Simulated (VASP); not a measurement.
# Yb3InC (Pm-3m) in VASP: a series of runs

The runs below take Yb3InC through single point, with revPBE.

Everything below comes from runs of VASP 6.6.1. Logs are shortened: lines on timing, memory, paths and dates and some standing lists are left out, and cuts for length are marked.

### Step 1. The cell of the first run

It takes space group Pm-3m (No. 221, cubic). Conventional cell: a = 4.721 Å, b = 4.721 Å, c = 4.721 Å, α = 90.00°, β = 90.00°, γ = 90.00°. Within 3.1 Å of Yb (site symmetry 4/mmm) lie 2 C at 2.36 Å. In (site symmetry m-3m) has 12 Yb at 3.34 Å and 8 C at 4.09 Å within 4.4 Å. C (site symmetry m-3m) has 6 Yb at 2.36 Å within 3.1 Å.

### Step 2. Single point, revPBE

INCAR

```
SYSTEM = Yb3InC
PREC = Accurate
ENCUT = 520
EDIFF = 1E-6
ISMEAR = 0
SIGMA = 0.01
LREAL = .False.
LASPH = .True.
NELM = 80
ALGO = Normal
ISIF = 2
LWAVE = .False.
LCHARG = .True.
GGA = RE
LELF = .True.
LVHAR = .True.
NBANDS = 52
```

KPOINTS

```
regular mesh
0
Gamma
  3 3 3
  0 0 0
```

POSCAR

```
Yb3InC
1.0
    4.7211921256      0.0000000000      0.0000000000
    0.0000000000      4.7211921256      0.0000000000
    0.0000000000      0.0000000000      4.7211921256
Yb In C
3 1 1
Direct
    0.5000000000      0.0000000000      0.5000000000
    0.5000000000      0.5000000000      0.0000000000
    0.0000000000      0.5000000000      0.5000000000
    0.0000000000      0.0000000000      0.0000000000
    0.5000000000      0.5000000000      0.5000000000
```

Potentials or basis: VASP PAW PBE potentials, release 64 (Yb, In_d, C).

Run with:

```bash
$ cat potpaw_PBE.64/Yb/POTCAR potpaw_PBE.64/In_d/POTCAR potpaw_PBE.64/C/POTCAR > POTCAR
$ mpirun -np 1 vasp_std > vasp.out
```

OUTCAR:

```text
SYSTEM = Yb3InC
   PREC = Accurate
   ENCUT = 520
   EDIFF = 1E-6
   ISMEAR = 0
   LREAL = .False.
   LASPH = .True.
   NELM = 80
   ISIF = 2
   GGA = RE

 ion  position               nearest neighbor table
   1  0.500  0.000  0.500-   5 2.36   5 2.36   4 3.34   2 3.34   2 3.34   4 3.34   2 3.34   3 3.34
                             3 3.34   2 3.34   3 3.34   4 3.34   4 3.34   3 3.34
   2  0.500  0.500  0.000-   5 2.36   5 2.36   4 3.34   1 3.34   1 3.34   3 3.34   3 3.34   1 3.34
                             4 3.34   1 3.34   3 3.34   4 3.34   3 3.34   4 3.34
   3  0.000  0.500  0.500-   5 2.36   5 2.36   4 3.34   1 3.34   2 3.34   4 3.34   1 3.34   4 3.34
                             4 3.34   1 3.34   2 3.34   2 3.34   2 3.34   1 3.34
   4  0.000  0.000  0.000-   1 3.34   2 3.34   3 3.34   1 3.34   3 3.34   2 3.34   3 3.34   3 3.34
                             1 3.34   2 3.34   1 3.34   2 3.34
   5  0.500  0.500  0.500-   1 2.36   2 2.36   3 2.36   2 2.36   1 2.36   3 2.36

  LATTYP: Found a simple cubic cell.
 ALAT       =     4.7211921256

  Lattice vectors:

 A1 = (   4.7211921256,   0.0000000000,   0.0000000000)
 A2 = (   0.0000000000,   4.7211921256,   0.0000000000)
 A3 = (   0.0000000000,   0.0000000000,   4.7211921256)

Analysis of symmetry for initial positions (statically):
=====================================================================
 Subroutine PRICEL returns:
 Original cell was already a primitive cell.

 Routine SETGRP: Setting up the symmetry group for a
 simple cubic supercell.

 Subroutine GETGRP returns: Found 48 space group operations
 (whereof 48 operations were pure point group operations)
 out of a pool of 48 trial point group operations.

The static configuration has the point symmetry O_h .

Analysis of symmetry for dynamics (positions and initial velocities):
=====================================================================
 Subroutine PRICEL returns:
 Original cell was already a primitive cell.

 Routine SETGRP: Setting up the symmetry group for a
 simple cubic supercell.

 Subroutine GETGRP returns: Found 48 space group operations
 (whereof 48 operations were pure point group operations)
 out of a pool of 48 trial point group operations.

The dynamic configuration has the point symmetry O_h .

 Subroutine INISYM returns: Found 48 space group operations
 (whereof 48 operations are pure point group operations),
 and found     1 'primitive' translations

----------------------------------------------------------------------------------------

                                     Primitive cell

  volume of cell :     105.2337

  direct lattice vectors                    reciprocal lattice vectors
     4.721192126  0.000000000  0.000000000     0.211810910  0.000000000  0.000000000
     0.000000000  4.721192126  0.000000000     0.000000000  0.211810910  0.000000000
     0.000000000  0.000000000  4.721192126     0.000000000  0.000000000  0.211810910

  length of vectors
     4.721192126  4.721192126  4.721192126     0.211810910  0.211810910  0.211810910

  position of ions in fractional coordinates (direct lattice)
     0.500000000  0.000000000  0.500000000
     0.500000000  0.500000000  0.000000000
     0.000000000  0.500000000  0.500000000
     0.000000000  0.000000000  0.000000000
     0.500000000  0.500000000  0.500000000

  ion indices of the primitive-cell ions
   primitive index   ion index
                 1           1
                 2           2
                 3           3
                 4           4
                 5           5

----------------------------------------------------------------------------------------

 KPOINTS: regular mesh

Automatic generation of k-mesh.
 Grid dimensions read from file:
 generate k-points for:    3    3    3

 Generating k-lattice:

  Cartesian coordinates                     Fractional coordinates (reciprocal lattice)
     0.070603637  0.000000000  0.000000000     0.333333333  0.000000000  0.000000000
     0.000000000  0.070603637  0.000000000     0.000000000  0.333333333  0.000000000
     0.000000000  0.000000000  0.070603637     0.000000000  0.000000000  0.333333333

  Length of vectors
     0.070603637  0.070603637  0.070603637

  Shift w.r.t. Gamma in fractional coordinates (k-lattice)
     0.000000000  0.000000000  0.000000000

 Subroutine IBZKPT returns following result:
 ===========================================

 Found      4 irreducible k-points:

 Following reciprocal coordinates:
            Coordinates               Weight
  0.000000  0.000000  0.000000      1.000000
  0.333333  0.000000  0.000000      6.000000
  0.333333  0.333333  0.000000     12.000000
  0.333333  0.333333  0.333333      8.000000
   k-points           NKPTS =      4   k-points in BZ     NKDIM =      4   number of bands    NBANDS=     52
   number of dos      NEDOS =    301   number of ions     NIONS =      5
   total plane-waves  NPLWV =  46656
   dimension x,y,z NGX =    36 NGY =   36 NGZ =   36
   dimension x,y,z NGXF=    72 NGYF=   72 NGZF=   72
   ions per type =               3   1   1
   NGX,Y,Z   is equivalent  to a cutoff of  12.68, 12.68, 12.68 a.u.
   NGXF,Y,Z  is equivalent  to a cutoff of  25.35, 25.35, 25.35 a.u.
 SYSTEM =  Yb3InC
   PREC   = accura    normal or accurate (medium, high low for compatibility)
   ISTART =      0    job   : 0-new  1-cont  2-samecut
   ICHARG =      2    charge: 1-file 2-atom 10-const
   ISPIN  =      1    spin polarized calculation?
   LNONCOLLINEAR =      F non collinear calculations
   LSORBIT =      F    spin-orbit coupling
   LASPH  =      T    aspherical Exc in radial PAW
   ENCUT  =  520.0 eV  38.22 Ry    6.18 a.u.   8.78  8.78  8.78*2*pi/ulx,y,z
   NELM   =     80;   NELMIN=  2; NELMDL= -5     # of ELM steps
   EDIFF  = 0.1E-05   stopping-criterion for ELM
   LREAL  =      F    real-space projection
   EDIFFG = 0.1E-04   stopping-criterion for IOM
   NSW    =      0    number of steps for IOM
   IBRION =     -1    ionic relax: 0-MD 1-quasi-New 2-CG
   NFREE  =      0    steps in history (QN), initial steepest desc. (CG)
   ISIF   =      2    stress and relaxation
   ISYM   =      2    0-nonsym 1-usesym 2-fastsym
   POTIM  = 0.5000    time-step for ionic-motion
   TEBEG  =    0.0;   TEEND  =   0.0 temperature during run
   PSTRESS=    0.0 pullay stress
   NELECT =      89.0000    total number of electrons
   NUPDOWN=      -1.0000    fix difference up-down
   EMIN   =  10.00;   EMAX   =-10.00  energy-range for DOS
   EFERMI =   0.00;   METHOD = LEGACY
   ISMEAR =     0;   SIGMA  =   0.01  broadening in eV -4-tet -1-fermi 0-gaus
   EFERMI_NEDOS =   21; number of points for ismear=-14 and -15
   IALGO  =     38    algorithm
   IMIX   =      4    mixing-type and parameters
     AMIX     =   0.40;   BMIX     =  1.00
     AMIX_MAG =   1.60;   BMIX_MAG =  1.00
  volume/ion in A,a.u.               =      21.05       142.03
  Fermi-wavevector in a.u.,A,eV,Ry     =   1.548174  2.925625 32.611034  2.396843
  Thomas-Fermi vector in A             =   2.653162
   LORBIT       =      0    0 simple, 1 ext, 2 COOP (PROOUT), +10 PAW based schemes
   GGA     = RE    functional components
   LHFCALC =     F    Hartree Fock is set to
   AEXX    =    0.0000 exact exchange contribution
   IVDW    =     0    specifies the selected vdW correction
   LEPSILON=     F    determine dielectric tensor
   LRPA    =     F    only Hartree local field effects (RPA)
 non-spin polarized calculation
 Gauss-broadening in eV      SIGMA  =   0.01
  energy-cutoff  :      520.00
  volume of cell :      105.23
 maximum number of plane-waves:      2897
 NGX is ok and might be reduce to    36
   NGX = 17   NGY = 17   NGZ = 17

 number of electron      88.9999986 magnetization

 Free energy of the ion-electron system (eV)
  ---------------------------------------------------
  ext. energy  EPLUGINS =         0.00000000
  ---------------------------------------------------
  free energy    TOTEN  =       -21.41252815 eV

  energy without entropy =      -21.40947822  energy(sigma->0) =      -21.41100318

 E-fermi :   3.9651     XC(G=0): -11.0257

 val. band max:        3.9650915804   @ k =   0.3333   0.0000   0.0000
 cond. band min:       3.9709144413   @ k =   0.3333   0.3333   0.0000
 fundamental gap:      0.0058228609
 Fermi energy:         3.9651385036

 k-point     1 :       0.0000    0.0000    0.0000
  band No.  band energies     occupation
      1     -47.3145      2.00000
      2     -47.2458      2.00000
      3     -47.2458      2.00000
      4     -19.8891      2.00000
      5     -19.8891      2.00000
      6     -19.8891      2.00000
[... 44 lines left out ...]
     51       6.4305      0.00000
     52       8.5319      0.00000

 k-point     2 :       0.3333    0.0000    0.0000
  band No.  band energies     occupation
      1     -47.2999      2.00000
      2     -47.2603      2.00000
      3     -47.2457      2.00000
      4     -19.8097      2.00000
      5     -19.8097      2.00000
      6     -19.7626      2.00000
[... 44 lines left out ...]
     51       7.9399      0.00000
     52       8.0503      0.00000

 k-point     3 :       0.3333    0.3333    0.0000
  band No.  band energies     occupation
      1     -47.2879      2.00000
      2     -47.2629      2.00000
      3     -47.2550      2.00000
      4     -19.8935      2.00000
      5     -19.7453      2.00000
      6     -19.7173      2.00000
[... 44 lines left out ...]
     51       7.4940      0.00000
     52       8.6646      0.00000

 k-point     4 :       0.3333    0.3333    0.3333
  band No.  band energies     occupation
      1     -47.2800      2.00000
      2     -47.2628      2.00000
      3     -47.2628      2.00000
      4     -20.0824      2.00000
      5     -19.7696      2.00000
      6     -19.7676      2.00000
[... 44 lines left out ...]
     51       7.2460      0.00000
     52       8.2331      0.00000

------------------------ aborting loop because EDIFF is reached ----------------------------------------

  FORCE on cell =-STRESS in cart. coord.  units (eV):
  Direction    XX          YY          ZZ          XY          YZ          ZX
  --------------------------------------------------------------------------------------
  -------------------------------------------------------------------------------------
  Total        6.1465610      6.1465610      6.1465610      0.0000000      0.0000000     -0.0000000
  in kB       93.5810158     93.5810158     93.5810158      0.0000000      0.0000000     -0.0000000
  external PRESSURE =      93.5810158 kB  Pullay stress =       0.0000000 kB

 VOLUME and BASIS-vectors are now :
 -----------------------------------------------------------------------------
  energy-cutoff  :      520.00
  volume of cell :      105.23
      direct lattice vectors                 reciprocal lattice vectors
     4.721192126  0.000000000  0.000000000     0.211810910  0.000000000  0.000000000
     0.000000000  4.721192126  0.000000000     0.000000000  0.211810910  0.000000000
     0.000000000  0.000000000  4.721192126     0.000000000  0.000000000  0.211810910

 POSITION                                       TOTAL-FORCE (eV/Angst)
 -----------------------------------------------------------------------------------
      2.36060      0.00000      2.36060         0.000000      0.000000      0.000000
      2.36060      2.36060      0.00000         0.000000      0.000000      0.000000
      0.00000      2.36060      2.36060         0.000000      0.000000      0.000000
      0.00000      0.00000      0.00000         0.000000      0.000000      0.000000
      2.36060      2.36060      2.36060         0.000000      0.000000      0.000000
 -----------------------------------------------------------------------------------
    total drift:                                0.000000      0.000000      0.000000

  FREE ENERGIE OF THE ION-ELECTRON SYSTEM (eV)
  ---------------------------------------------------
  free  energy   TOTEN  =       -21.4125281462 eV

  energy  without entropy=      -21.4094782155  energy(sigma->0) =      -21.41100318
```

Wall time 3.4 min (1 thread of Intel Xeon 6975P-C (Granite Rapids), shared host); peak memory 0.22 GiB.

Results:

| Item | Value |
| --- | --- |
| Free energy | -21.4125 eV |
| Pressure | 9.4 GPa |

Caveat: the k points lie up to 0.44 Å⁻¹ apart; the PAW data sets were made with another functional, which shifts forces and pressure a little; spin-orbit coupling is left out, which moves the levels of the heavy elements; without U or exact exchange the f levels are misplaced, which can close gaps and shift moments and volumes.

### Step 3. Single point, revPBE

This run uses another cell than the first one, of 24.50 Å³/atom, 1.164 times its volume.

INCAR

```
SYSTEM = Yb3InC
ALGO     = Normal         ! electronic algorithm
EDIFF    = 1E-6           ! SCF threshold, eV
ENCUT    = 520            ! plane-wave cutoff, eV
GGA      = RE             ! functional
ISIF     = 2              ! what is computed and relaxed
ISMEAR   = 0              ! smearing method
LASPH    = .TRUE.         ! aspherical terms in the spheres
LCHARG   = .TRUE.         ! write CHGCAR
LELF     = .TRUE.         ! ELF
LREAL    = .FALSE.        ! projectors in reciprocal space
LVHAR    = .TRUE.       
LWAVE    = .FALSE.        ! write WAVECAR
NBANDS   = 52             ! bands
NELM     = 80             ! most SCF steps
PREC     = Accurate       ! precision mode
SIGMA    = 0.01           ! smearing width, eV
```

KPOINTS

```
k-points
0
G
  3 3 3
  0 0 0
```

Edit POSCAR of step 2 so:

```diff
@@ -2,5 +2,5 @@
 1.0
-    4.7211921256      0.0000000000      0.0000000000
-    0.0000000000      4.7211921256      0.0000000000
-    0.0000000000      0.0000000000      4.7211921256
+    4.9661550473      0.0000000000      0.0000000000
+    0.0000000000      4.9661550473      0.0000000000
+    0.0000000000      0.0000000000      4.9661550473
 Yb In C
```

Potentials or basis: VASP PAW PBE potentials, release 64 (Yb, In_d, C).

Run with:

```bash
$ cat potpaw_PBE.64/Yb/POTCAR potpaw_PBE.64/In_d/POTCAR potpaw_PBE.64/C/POTCAR > POTCAR
$ mpirun -np 1 vasp_std > vasp.out
```

Wall time 2.5 min (1 thread of Intel Xeon 6975P-C (Granite Rapids), shared host); peak memory 0.25 GiB.

Results (log left out):

```yaml
Free_energy: -21.8856 eV
Pressure: -1.4 GPa
```

Levels at points of the mesh, in eV from the Fermi level:
| k point | band 40 | band 41 | band 42 | band 43 | band 44 | band 45 | band 46 | band 47 |
| --- | --- | --- | --- | --- | --- | --- | --- | --- |
| (0.00, 0.00, 0.00) | -0.36 | 0.00 | 0.00 | 0.10 | 0.10 | 0.10 | 1.06 | 1.06 |

Caveat: the k points lie up to 0.42 Å⁻¹ apart; the PAW data sets were made with another functional, which shifts forces and pressure a little; spin-orbit coupling is left out, which moves the levels of the heavy elements; without U or exact exchange the f levels are misplaced, which can close gaps and shift moments and volumes. Spin polarisation is off, so any magnetic state and its effect on volume and gap are missing.
